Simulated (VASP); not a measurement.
A run of VASP 6.6.1 is set up as follows.

File INCAR:

```
SYSTEM = Li2O
ALGO = Normal
EDIFF = 1E-6
ENCUT = 750
GGA = PE
GGA_COMPAT = .False.
ISIF = 2
ISMEAR = 0
LASPH = .True.
LCHARG = .False.
LREAL = .False.
LWAVE = .False.
NBANDS = 13
NELM = 120
PREC = Accurate
SIGMA = 0.15
```

Contents of KPOINTS:

```
k-points
0
Gamma
  5 5 3
  0 0 0
```

POSCAR

```
Li2O
1.0
    3.3652180913      0.0000000032      0.0000000000
   -1.6826090484      2.9143643548      0.0000000000
    0.0000000000      0.0000000000      3.5810821030
Li O
2 1
Direct
    0.0000000000      0.0000000000      0.0000000000
    0.3333333333      0.6666666667      0.5000000000
    0.0000000000      0.0000000000      0.5000000000
```

Potentials or basis: VASP PAW PBE potentials, release 64 (Li_sv, O).

Launch:

```console
$ cat potpaw_PBE.64/Li_sv/POTCAR potpaw_PBE.64/O/POTCAR > POTCAR
$ mpirun -np 1 vasp_std > vasp.out
```

(1) Estimate the band gap on the k mesh.

(2) Predict the pressure.

Results:

(1) 2.35 eV, indirect (least direct gap 2.47 eV).

(2) 0.1 GPa.

Caveat: the k points lie up to 0.58 Å⁻¹ apart.

The PBE single point behind this (3 atoms in its input) took 16 s (wall time) on one MPI rank of Intel Xeon 8259CL. The host was shared with other jobs.
